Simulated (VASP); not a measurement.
# BaTiO3 (P4mm) in VASP: a series of runs

BaTiO3 is run at these levels: PBE; tasks: single point.

All numbers are computed with VASP 6.6.1; they aren't measurements. Logs are shortened: lines on timing, memory, paths and dates and some standing lists are left out, and cuts for length are marked.

## (1) The cell of the first run

The structure is tetragonal, space group P4mm (No. 99). The conventional cell has a = 3.978 Å, b = 3.978 Å, c = 4.134 Å, α = 90.00°, β = 90.00°, γ = 90.00°. Within 3.7 Å of Ba (site symmetry 4mm) lie 12 O at 2.79 to 2.94 Å and 8 Ti at 3.45 to 3.53 Å. Within 2.4 Å of Ti (site symmetry 4mm) lie 6 O at 1.82 to 2.31 Å. O (site symmetry 4mm) has 2 Ti at 1.82 to 2.31 Å within 2.4 Å. O (site symmetry 2mm) has 2 Ti at 2.00 Å within 2.6 Å.

## (2) Single point, PBE (13.08 Å³/atom)

File INCAR:

```
ALGO = Normal ; EDIFF = 1E-6
ENCUT = 1340 ; GGA = PE
GGA_COMPAT = False ; ISIF = 2
ISMEAR = 0 ; LASPH = True
LCHARG = False ; LREAL = False
LWAVE = False ; NBANDS = 28
NELM = 120 ; PREC = Accurate
SIGMA = 0.05
```

File KPOINTS:

```
k-points
0
Gamma
  8 8 8
```

File POSCAR:

```
BaTiO3
1.0
    3.9777429652      0.0000000000      0.0000000000
    0.0000000000      3.9777429652      0.0000000000
    0.0000000000      0.0000000000      4.1336271301
Ba Ti O
1 1 3
Direct
    0.0000000000      0.0000000000     -0.0062112082
    0.5000000000      0.5000000000      0.4763861489
    0.5000000000      0.5000000000      0.0349509897
    0.5000000000      0.0000000000      0.5189370348
    0.0000000000      0.5000000000      0.5189370348
```

Potentials or basis: VASP PAW PBE potentials, release 64 (Ba_sv, Ti_sv, O_h).

Launch:

```
$ cat potpaw_PBE.64/Ba_sv/POTCAR potpaw_PBE.64/Ti_sv/POTCAR potpaw_PBE.64/O_h/POTCAR > POTCAR
$ mpirun -np 1 vasp_std > vasp.out
```

OUTCAR:

```text
EDIFF = 1E-6
   ENCUT = 1340
   GGA = PE
   ISIF = 2
   ISMEAR = 0
   LASPH = True
   LREAL = False
   NELM = 120
   PREC = Accurate

 ion  position               nearest neighbor table
   1  0.000  0.000  0.994-   4 2.79   5 2.79   5 2.79   4 2.79   3 2.82   3 2.82   3 2.82   3 2.82
                             4 2.94   5 2.94   5 2.94   4 2.94   2 3.45   2 3.45   2 3.45   2 3.45
   2  0.500  0.500  0.476-   3 1.82   4 2.00   5 2.00   4 2.00   5 2.00   1 3.45   1 3.45   1 3.45
                             1 3.45   1 3.53   1 3.53   1 3.53   1 3.53
   3  0.500  0.500  0.035-   2 1.82   1 2.82   1 2.82   1 2.82   1 2.82
   4  0.500  0.000  0.519-   2 2.00   2 2.00   1 2.79   1 2.79   1 2.94   1 2.94
   5  0.000  0.500  0.519-   2 2.00   2 2.00   1 2.79   1 2.79   1 2.94   1 2.94

  LATTYP: Found a simple tetragonal cell.
 ALAT       =     3.9777429652
 C/A-ratio  =     1.0391890995

  Lattice vectors:

 A1 = (   3.9777429652,   0.0000000000,   0.0000000000)
 A2 = (   0.0000000000,   3.9777429652,   0.0000000000)
 A3 = (   0.0000000000,   0.0000000000,   4.1336271301)

Analysis of symmetry for initial positions (statically):
=====================================================================
 Subroutine PRICEL returns:
 Original cell was already a primitive cell.

 Routine SETGRP: Setting up the symmetry group for a
 simple tetragonal supercell.

 Subroutine GETGRP returns: Found  8 space group operations
 (whereof  8 operations were pure point group operations)
 out of a pool of 16 trial point group operations.

The static configuration has the point symmetry C_4v.

Analysis of symmetry for dynamics (positions and initial velocities):
=====================================================================
 Subroutine PRICEL returns:
 Original cell was already a primitive cell.

 Routine SETGRP: Setting up the symmetry group for a
 simple tetragonal supercell.

 Subroutine GETGRP returns: Found  8 space group operations
 (whereof  8 operations were pure point group operations)
 out of a pool of 16 trial point group operations.

The dynamic configuration has the point symmetry C_4v.

 Subroutine INISYM returns: Found  8 space group operations
 (whereof  8 operations are pure point group operations),
 and found     1 'primitive' translations

----------------------------------------------------------------------------------------

                                     Primitive cell

  volume of cell :      65.4041

  direct lattice vectors                    reciprocal lattice vectors
     3.977742965  0.000000000  0.000000000     0.251398848  0.000000000  0.000000000
     0.000000000  3.977742965  0.000000000     0.000000000  0.251398848  0.000000000
     0.000000000  0.000000000  4.133627130     0.000000000  0.000000000  0.241918288

  length of vectors
     3.977742965  3.977742965  4.133627130     0.251398848  0.251398848  0.241918288

  position of ions in fractional coordinates (direct lattice)
     0.000000000  0.000000000  0.993788792
     0.500000000  0.500000000  0.476386149
     0.500000000  0.500000000  0.034950990
     0.500000000  0.000000000  0.518937035
     0.000000000  0.500000000  0.518937035

  ion indices of the primitive-cell ions
   primitive index   ion index
                 1           1
                 2           2
                 3           3
                 4           4
                 5           5

----------------------------------------------------------------------------------------

 KPOINTS: k-points

Automatic generation of k-mesh.
 Grid dimensions read from file:
 generate k-points for:    8    8    8

 Generating k-lattice:

  Cartesian coordinates                     Fractional coordinates (reciprocal lattice)
     0.031424856  0.000000000  0.000000000     0.125000000  0.000000000  0.000000000
     0.000000000  0.031424856  0.000000000     0.000000000  0.125000000  0.000000000
     0.000000000  0.000000000  0.030239786     0.000000000  0.000000000  0.125000000

  Length of vectors
     0.031424856  0.031424856  0.030239786

  Shift w.r.t. Gamma in fractional coordinates (k-lattice)
     0.000000000  0.000000000  0.000000000

 Subroutine IBZKPT returns following result:
 ===========================================

 Found     75 irreducible k-points:

 Following reciprocal coordinates:
            Coordinates               Weight
  0.000000  0.000000  0.000000      1.000000
  0.125000  0.000000  0.000000      4.000000
  0.250000  0.000000  0.000000      4.000000
  0.375000  0.000000  0.000000      4.000000
  0.500000  0.000000  0.000000      2.000000
  0.125000  0.125000  0.000000      4.000000
[... 16 lines left out ...]
  0.375000  0.125000  0.125000     16.000000
  0.500000  0.125000  0.125000      8.000000
 [... further k-points ...]
   k-points           NKPTS =     75   k-points in BZ     NKDIM =     75   number of bands    NBANDS=     28
   number of dos      NEDOS =    301   number of ions     NIONS =      5
   total plane-waves  NPLWV = 115200
   dimension x,y,z NGX =    48 NGY =   48 NGZ =   50
   dimension x,y,z NGXF=    96 NGYF=   96 NGZF=  100
   ions per type =               1   1   3
   NGX,Y,Z   is equivalent  to a cutoff of  20.06, 20.06, 20.11 a.u.
   NGXF,Y,Z  is equivalent  to a cutoff of  40.12, 40.12, 40.22 a.u.
 SYSTEM =  unknown system
   PREC   = accura    normal or accurate (medium, high low for compatibility)
   ISTART =      0    job   : 0-new  1-cont  2-samecut
   ICHARG =      2    charge: 1-file 2-atom 10-const
   ISPIN  =      1    spin polarized calculation?
   LNONCOLLINEAR =      F non collinear calculations
   LSORBIT =      F    spin-orbit coupling
   LASPH  =      T    aspherical Exc in radial PAW
   ENCUT  = 1340.0 eV  98.49 Ry    9.92 a.u.  11.87 11.87 12.34*2*pi/ulx,y,z
   NELM   =    120;   NELMIN=  2; NELMDL= -5     # of ELM steps
   EDIFF  = 0.1E-05   stopping-criterion for ELM
   LREAL  =      F    real-space projection
   EDIFFG = 0.1E-04   stopping-criterion for IOM
   NSW    =      0    number of steps for IOM
   IBRION =     -1    ionic relax: 0-MD 1-quasi-New 2-CG
   NFREE  =      0    steps in history (QN), initial steepest desc. (CG)
   ISIF   =      2    stress and relaxation
   ISYM   =      2    0-nonsym 1-usesym 2-fastsym
   POTIM  = 0.5000    time-step for ionic-motion
   TEBEG  =    0.0;   TEEND  =   0.0 temperature during run
   PSTRESS=    0.0 pullay stress
   NELECT =      40.0000    total number of electrons
   NUPDOWN=      -1.0000    fix difference up-down
   EMIN   =  10.00;   EMAX   =-10.00  energy-range for DOS
   EFERMI =   0.00;   METHOD = LEGACY
   ISMEAR =     0;   SIGMA  =   0.05  broadening in eV -4-tet -1-fermi 0-gaus
   EFERMI_NEDOS =   21; number of points for ismear=-14 and -15
   IALGO  =     38    algorithm
   IMIX   =      4    mixing-type and parameters
     AMIX     =   0.40;   BMIX     =  1.00
     AMIX_MAG =   1.60;   BMIX_MAG =  1.00
  volume/ion in A,a.u.               =      13.08        88.27
  Fermi-wavevector in a.u.,A,eV,Ry     =   1.389611  2.625984 26.273106  1.931019
  Thomas-Fermi vector in A             =   2.513625
   LORBIT       =      0    0 simple, 1 ext, 2 COOP (PROOUT), +10 PAW based schemes
   GGA     = PE    functional components
   LHFCALC =     F    Hartree Fock is set to
   AEXX    =    0.0000 exact exchange contribution
   IVDW    =     0    specifies the selected vdW correction
   LEPSILON=     F    determine dielectric tensor
   LRPA    =     F    only Hartree local field effects (RPA)
 non-spin polarized calculation
 Gauss-broadening in eV      SIGMA  =   0.05
  energy-cutoff  :     1340.00
  volume of cell :       65.40
 maximum number of plane-waves:      7315
 NGX is ok and might be reduce to    48

 number of electron      40.0000002 magnetization

 Free energy of the ion-electron system (eV)
  ---------------------------------------------------
  ext. energy  EPLUGINS =         0.00000000
  ---------------------------------------------------
  free energy    TOTEN  =       -40.05166707 eV

  energy without entropy =      -40.05166707  energy(sigma->0) =      -40.05166707

 E-fermi :   4.4542     XC(G=0): -11.1396

 val. band max:        4.1947101324   @ k =   0.5000   0.5000   0.5000
 cond. band min:       5.9987097227   @ k =   0.0000   0.0000   0.0000
 fundamental gap:      1.8039995904
 Fermi energy:         4.4542283154

 k-point     1 :       0.0000    0.0000    0.0000
  band No.  band energies     occupation
      1     -52.4046      2.00000
      2     -28.7180      2.00000
      3     -28.6103      2.00000
      4     -28.6103      2.00000
      5     -20.8721      2.00000
      6     -12.8107      2.00000
[... 20 lines left out ...]
     27       9.2714      0.00000
     28      11.1407      0.00000

 k-point     2 :       0.1250    0.0000    0.0000
  band No.  band energies     occupation
      1     -52.4045      2.00000
      2     -28.7177      2.00000
      3     -28.6185      2.00000
      4     -28.6100      2.00000
      5     -20.8552      2.00000
      6     -12.8172      2.00000
[... 20 lines left out ...]
     27       9.5685      0.00000
     28      11.5178      0.00000

 k-point     3 :       0.2500    0.0000    0.0000
  band No.  band energies     occupation
      1     -52.4041      2.00000
      2     -28.7169      2.00000
      3     -28.6382      2.00000
      4     -28.6093      2.00000
      5     -20.8140      2.00000
      6     -12.8767      2.00000
[... 20 lines left out ...]
     27      10.3046      0.00000
     28      12.2830      0.00000

 k-point     4 :       0.3750    0.0000    0.0000
  band No.  band energies     occupation
      1     -52.4037      2.00000
      2     -28.7161      2.00000
      3     -28.6578      2.00000
      4     -28.6085      2.00000
      5     -20.7720      2.00000
      6     -12.9758      2.00000
[... 578 lines left out ...]
     27      10.6812      0.00000
     28      12.1901      0.00000

 k-point    23 :       0.3750    0.1250    0.1250
  band No.  band energies     occupation
      1     -52.4034      2.00000
      2     -28.7208      2.00000
      3     -28.6570      2.00000
      4     -28.6164      2.00000
      5     -20.7518      2.00000
      6     -12.8586      2.00000
[... 20 lines left out ...]
     27      11.5228      0.00000
     28      12.5495      0.00000

 k-point    24 :       0.5000    0.1250    0.1250
  band No.  band energies     occupation
      1     -52.4033      2.00000
      2     -28.7205      2.00000
      3     -28.6650      2.00000
      4     -28.6160      2.00000
      5     -20.7357      2.00000
      6     -12.8916      2.00000
[... 20 lines left out ...]
     27      11.9000      0.00000
     28      12.6998      0.00000

 [... further k-points ...]

------------------------ aborting loop because EDIFF is reached ----------------------------------------

  FORCE on cell =-STRESS in cart. coord.  units (eV):
  Direction    XX          YY          ZZ          XY          YZ          ZX
  --------------------------------------------------------------------------------------
  -------------------------------------------------------------------------------------
  Total        1.4533178      1.4533178      1.3787860      0.0000000     -0.0000000      0.0000000
  in kB       35.6013492     35.6013492     33.7755734      0.0000000     -0.0000000      0.0000000
  external PRESSURE =      34.9927573 kB  Pullay stress =       0.0000000 kB

 VOLUME and BASIS-vectors are now :
 -----------------------------------------------------------------------------
  energy-cutoff  :     1340.00
  volume of cell :       65.40
      direct lattice vectors                 reciprocal lattice vectors
     3.977742965  0.000000000  0.000000000     0.251398848  0.000000000  0.000000000
     0.000000000  3.977742965  0.000000000     0.000000000  0.251398848  0.000000000
     0.000000000  0.000000000  4.133627130     0.000000000  0.000000000  0.241918288

 POSITION                                       TOTAL-FORCE (eV/Angst)
 -----------------------------------------------------------------------------------
      0.00000      0.00000      4.10795         0.000000      0.000000      0.041988
      1.98887      1.98887      1.96920        -0.000000     -0.000000      0.034649
      1.98887      1.98887      0.14447         0.000000      0.000000     -0.038150
      1.98887      0.00000      2.14509        -0.000000      0.000000     -0.019244
      0.00000      1.98887      2.14509        -0.000000      0.000000     -0.019244
 -----------------------------------------------------------------------------------
    total drift:                                0.000000      0.000000      0.000460

  FREE ENERGIE OF THE ION-ELECTRON SYSTEM (eV)
  ---------------------------------------------------
  free  energy   TOTEN  =       -40.0516670735 eV

  energy  without entropy=      -40.0516670735  energy(sigma->0) =      -40.05166707
```

It took 7.9 min on 1 thread of Intel Xeon Platinum 8259CL at 2.50GHz (Skylake/Cascade Lake), shared host; peak memory 0.73 GiB.

Results:

```
Free energy            : -40.0517 eV
Pressure               : 3.5 GPa
Largest force          : 0.042 eV/Å
Band gap on the k mesh : 1.80 eV (least direct gap 2.31 eV)
```

Forces on the atoms (eV/Å):
```
Ba   0.000  0.000  0.042
Ti   0.000  0.000  0.035
O    0.000  0.000 -0.038
O    0.000  0.000 -0.019
O    0.000  0.000 -0.019
```

Stress tensor (GPa, compression positive):
```
3.56 0.00 0.00
0.00 3.56 0.00
0.00 0.00 3.38
```

Caveat: the cell stands under pressure; spin-orbit coupling is left out, which moves the levels of the heavy elements. A k mesh can miss the band edges.

[end of part 1 of 2]
